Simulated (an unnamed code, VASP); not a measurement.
## NaCl: VASP beside the unnamed code

The input POSCAR:

```
NaCl
1.0
    0.0000000000      2.7466448489      2.8297737235
    2.7466448489      0.0000000000      2.8297737235
    2.7466448489      2.7466448489      0.0000000000
Na Cl
1 1
Direct
    0.0000000000      0.0000000000      0.0000000000
    0.5000000000      0.5000000000      0.5000000000
```

Contents of INCAR.step1:

```
PREC     = Accurate       # precision mode
ENCUT    = 520            # plane-wave cutoff, eV
ISMEAR   = 0              # smearing method
SIGMA    = 0.01           # smearing width, eV
LREAL    = False          # projectors in reciprocal space
LASPH    = True           # aspherical terms in the spheres
NELM     = 100            # most SCF steps
NBANDS   = 14             # bands
GGA      = PE             # functional
ALGO     = Normal         # electronic algorithm
EDIFF    = 1E-4           # SCF threshold, eV
LWAVE    = True           # write WAVECAR
LCHARG   = False          # write CHGCAR
```

INCAR.step2

```
PREC     = Accurate       # precision mode
ENCUT    = 520            # plane-wave cutoff, eV
EDIFF    = 1E-7           # SCF threshold, eV
ISMEAR   = 0              # smearing method
SIGMA    = 0.01           # smearing width, eV
LREAL    = False          # projectors in reciprocal space
LASPH    = True           # aspherical terms in the spheres
NELM     = 100            # most SCF steps
ALGO     = Normal         # electronic algorithm
ISIF     = 2              # what is computed and relaxed
LWAVE    = False          # write WAVECAR
LCHARG   = True           # write CHGCAR
METAGGA  = R2SCAN         # meta-GGA
LMIXTAU  = True         
LELF     = True           # ELF
LVHAR    = True         
NBANDS   = 14             # bands
ISTART   = 1
```

The input KPOINTS:

```
regular mesh
0
Gamma
  8 8 8
```

Input for the unnamed code:

```yaml
crystal:
  lattice:
    - [0.0, 2.7466448489, 2.8297737235]
    - [2.7466448489, 0.0, 2.8297737235]
    - [2.7466448489, 2.7466448489, 0.0]
  atoms:
    - { symbol: Na, position: [0.0, 0.0, 0.0] }
    - { symbol: Cl, position: [0.5, 0.5, 0.5] }
kpoints:
  mp_grid: { grid: [8, 8, 8] }
  band_path:
    path:
      - [0.0, 0.0, 0.0]
      - [0.5, 0.0, 0.5]
      - [0.625, 0.25, 0.625]
      - [0.375, 0.375, 0.75]
      - [0.5, 0.5, 0.5]
      - [0.5, 0.25, 0.75]
    npoints: 1
hamiltonian:
  xc: r2scan
scf:
  occupations: { method: fixed }
  n_extra_bands: 4
output:
  forces: true
  stress: true
  eigenvalues: true
```

Change from the starting cell: epitaxial_xy strain -2.0%.

Alike in both runs: task single point; functional r2SCAN; k mesh 8 × 8 × 8; no spin polarisation.

|  | VASP | unnamed code |
| --- | --- | --- |
| version | VASP 6.6.1 | unnamed code |
| potentials or method | VASP PAW PBE potentials, release 64 (Na_pv, Cl) | plane waves, PAW |
| plane-wave cutoff (eV) | 520 | 500 |
| occupations | gaussian, width 0.01 eV | fixed |
| valence electrons in the cell | 14 | 16 |

```csv
,VASP,unnamed code,unnamed code less VASP
gap on the k mesh at the Fermi level (eV),6.12,6.10,-0.023
pressure (GPa),0.8,1.0,+0.23
"traceless stress, the component that is largest in VASP (GPa)",-1.04,-1.07,-0.031
```

VASP's potentials were made for PBE, not for r2SCAN. VASP's potentials hold 14 valence electrons a cell and the unnamed code's 16, so a difference there can come from the potentials and not from the codes.

Time and hardware:

|  | VASP | unnamed code |
| --- | --- | --- |
| wall time | not given | 2.3 s |
| run on | 1 core | 2 threads |
| processor | AMD EPYC 9R45 (Zen 5) | AMD EPYC 7R13 (Zen 3) |
| launch command | `mpirun -np 1 vasp_std > vasp.out` | `dft run input.yaml --threads 2 --pin off --max-ram 29491MiB --backend cpu --events-out ev --progress --plain --runs-dir out` |

Each time is that of a single run on a shared host, so it is rough. A time includes anything else that the run computed. The unnamed code was a development build. These times show the scale of the cost.
